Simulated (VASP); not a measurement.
Set up this calculation in VASP 6.6.1, as the native input.

| Quantity | Value |
| --- | --- |
| Task | relaxation of cell and atoms |
| Functional | PBE |
| Potentials or basis | VASP PAW PBE potentials, release 64 (Si, B) |
| Cutoff | 600 eV |
| k mesh | 5 × 4 × 4 |
| Occupations | gaussian, width 0.2 eV |
| Spin | no spin polarisation |
| Dipole correction | no |
| Further INCAR settings | ALGO = Fast; EDIFF = 1e-06; IBRION = 2; EDIFFG = -0.08; NSW = 36; ISIF = 3 |

The structure of SiB2 lies in POSCAR:

```
SiB2
1.0
    2.9300000000      0.0000000000      0.0000000000
    0.0000000000      4.7800000000      0.0000000000
    0.0000000000      0.0000000000      4.1600000000
Si B
2 4
Direct
    0.5000000000      0.5000000000      0.1535000000
    0.0000000000      0.0000000000      0.8465000000
    0.5000000000      0.6920000000      0.6320000000
    0.5000000000      0.3080000000      0.6320000000
    0.0000000000      0.1920000000      0.3680000000
    0.0000000000      0.8080000000      0.3680000000
```

One way to write it, as run:

INCAR

```
SYSTEM = SiB2
PREC = Accurate ; ENCUT = 600
EDIFF = 1E-6 ; ISMEAR = 0
SIGMA = 0.2 ; LREAL = .False.
LASPH = .True. ; NELM = 80
ALGO = Fast ; ISIF = 3
LWAVE = .False. ; LCHARG = .False.
GGA = PE ; IBRION = 2
NSW = 36 ; EDIFFG = -0.08
```

KPOINTS

```
regular mesh
0
Gamma
  5 4 4
  0 0 0
```

Potentials or basis: VASP PAW PBE potentials, release 64 (Si, B).

The run is started by

```bash
$ cat potpaw_PBE.64/Si/POTCAR potpaw_PBE.64/B/POTCAR > POTCAR
$ mpirun -np 1 vasp_std > vasp.out
```

Results of the run:

```json
{"Relaxed volume": "8.79 Å³/atom", "Relaxed cell": "a = 2.955 Å, b = 4.772 Å, c = 3.740 Å, α = 90.00°, β = 90.00°, γ = 90.00°", "Space group after relaxing (to 0.1 Å)": "Pmmn (No. 59)", "Energy gained by relaxing": "91.7 meV/atom", "Ionic steps": "12", "Pressure after relaxing": "0.0 GPa", "Largest force after relaxing": "0.066 eV/Å", "Band gap on the k mesh": "zero (bands 10 and 11 overlap by 3.40 eV)"}
```

Caveat: the k points lie up to 0.43 Å⁻¹ apart in the final cell, too coarse for converged energies and pressures of a metal; the relaxation stopped at a loose force limit of 0.08 eV/Å, so its end isn't a converged minimum.

It took 2.8 min on 1 thread of Oxide Virtual Turin-like Processor, with other jobs on the host, peak memory 0.16 GiB.
